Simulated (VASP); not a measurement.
Write the native input for VASP 6.6.1 that does the following.

- Task: single point
- Functional: PBEsol
- Potentials or basis: VASP PAW PBE potentials, release 64 (Cd, Se)
- Cutoff: 500 eV
- k mesh: 8 × 8 × 8
- Occupations: gaussian, width 0.01 eV
- Spin: non-collinear spin, zero start, spin-orbit coupling
- Starting moments: [[0.0, 0.0, 0.0], [0.0, 0.0, 0.0]] μB
- Dipole correction: no
- Further INCAR settings: ALGO = Normal; EDIFF = 1e-06; NBANDS = 30

The structure of CdSe lies in POSCAR:

```
CdSe
1.0
    0.0000000000      3.0714838878      2.9960752010
    3.0714838878      0.0000000000      2.9960752010
    3.0714838878      3.0714838878      0.0000000000
Cd Se
1 1
Direct
    0.0000000000      0.0000000000      0.0000000000
    0.2500000000      0.2500000000      0.2500000000
```

These files were run (other wordings do the same):

INCAR

```
PREC = Accurate
ENCUT = 500
EDIFF = 1E-6
ISMEAR = 0
SIGMA = 0.01
LREAL = False
LASPH = True
NELM = 200
ALGO = Normal
ISIF = 2
LWAVE = False
LCHARG = True
LNONCOLLINEAR = True
MAGMOM = 0 0 0 0 0 0
LORBIT = 11
LSORBIT = True
GGA_COMPAT = False
LORBMOM = True
GGA = PS
LVHAR = True
NBANDS = 30
```

KPOINTS

```
Automatic mesh
0
Gamma
  8 8 8
```

Potentials or basis: VASP PAW PBE potentials, release 64 (Cd, Se).

The run is started by

```sh
$ cat potpaw_PBE.64/Cd/POTCAR potpaw_PBE.64/Se/POTCAR > POTCAR
$ mpirun -np 1 vasp_ncl > vasp.out
```

It gave:

```yaml
Pressure: 0.0 GPa
Net_moment: 0.00 μB per cell
Valence_electrons_inside_the_program's_atomic_spheres: Cd 10.31; Se 3.84
```

Caveat: the PAW data sets were made with another functional, which shifts forces and pressure a little.

It took 3.4 min on 1 thread of Oxide Virtual Turin-like Processor, on a shared host, peak memory 0.4 GiB.
